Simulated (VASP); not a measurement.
Write the native input for VASP 6.6.1 that does the following.

```yaml
Task: single point
Functional: HSE06
Potentials_or_basis: VASP PAW PBE potentials, release 64 (K_sv, Ta_sv_GW, O)
Cutoff: 520 eV
k_mesh: 4 × 4 × 4
Occupations: gaussian, width 0.01 eV
Spin: no spin polarisation
Dipole_correction: no
Grid_for_exact_exchange_PRECFOCK: Normal
Further_INCAR_settings: ALGO = Normal; EDIFF = 1e-06; NBANDS = 28
Share_of_exact_exchange: 0.25
Screening_parameter: 0.2079 1/Å
```

The system is KTaO3.

```
CELL_PARAMETERS angstrom
3.99013 0.00000 0.00000
0.00000 3.99013 0.00000
0.00000 0.00000 4.14974
ATOMIC_POSITIONS crystal
K 0.00000 0.00000 0.00000
Ta 0.50000 0.50000 0.50000
O 0.50000 0.50000 0.00000
O 0.50000 0.00000 0.50000
O 0.00000 0.50000 0.50000
```

This cell differs from its parent crystal: uniaxial z strain +4.0%.

These files were run (other wordings do the same):

POSCAR

```
KTaO3
1.0
    3.9901311030      0.0000000000      0.0000000000
    0.0000000000      3.9901311030      0.0000000000
    0.0000000000      0.0000000000      4.1497363471
K Ta O
1 1 3
Direct
    0.0000000000      0.0000000000      0.0000000000
    0.5000000000      0.5000000000      0.5000000000
    0.5000000000      0.5000000000      0.0000000000
    0.5000000000      0.0000000000      0.5000000000
    0.0000000000      0.5000000000      0.5000000000
```

INCAR.step1

```
ALGO = Normal
EDIFF = 1E-5
ENCUT = 520
GGA = PE
GGA_COMPAT = F
ISIF = 2
ISMEAR = 0
LASPH = T
LCHARG = F
LREAL = F
LWAVE = T
NBANDS = 28
NELM = 120
PREC = Accurate
SIGMA = 0.01
```

INCAR.step2

```
ALGO = Normal
EDIFF = 1E-6
ENCUT = 520
GGA = PE
GGA_COMPAT = F
HFSCREEN = 0.2079
ISIF = 2
ISMEAR = 0
ISTART = 1
LASPH = T
LCHARG = F
LHFCALC = T
LREAL = F
LWAVE = F
NBANDS = 28
NELM = 120
PREC = Accurate
PRECFOCK = Normal
SIGMA = 0.01
```

KPOINTS

```
k-points
0
Gamma
  4 4 4
```

Potentials or basis: VASP PAW PBE potentials, release 64 (K_sv, Ta_sv_GW, O).

Launch:

```sh
$ cat potpaw_PBE.64/K_sv/POTCAR potpaw_PBE.64/Ta_sv_GW/POTCAR potpaw_PBE.64/O/POTCAR > POTCAR
$ cp INCAR.step1 INCAR
$ mpirun -np 1 vasp_std > vasp.out
$ cp INCAR.step2 INCAR
$ mpirun -np 1 vasp_std > vasp.out
```

It gave:

```yaml
Pressure: -8.3 GPa
Band_gap_on_the_k_mesh: 3.36 eV (least direct gap 4.01 eV)
```

Caveat: the cell differs from its parent crystal (uniaxial z strain +4.0%); the stress differs along the axes, from -16 to -4 GPa; the PAW data sets were made with another functional, which shifts forces and pressure a little; spin-orbit coupling is left out, which moves the levels of the heavy elements.

Run time: 50 min on 1 thread of Intel(R) Xeon(R) 6975P-C (Granite Rapids) (shared host), peak memory 0.33 GiB.
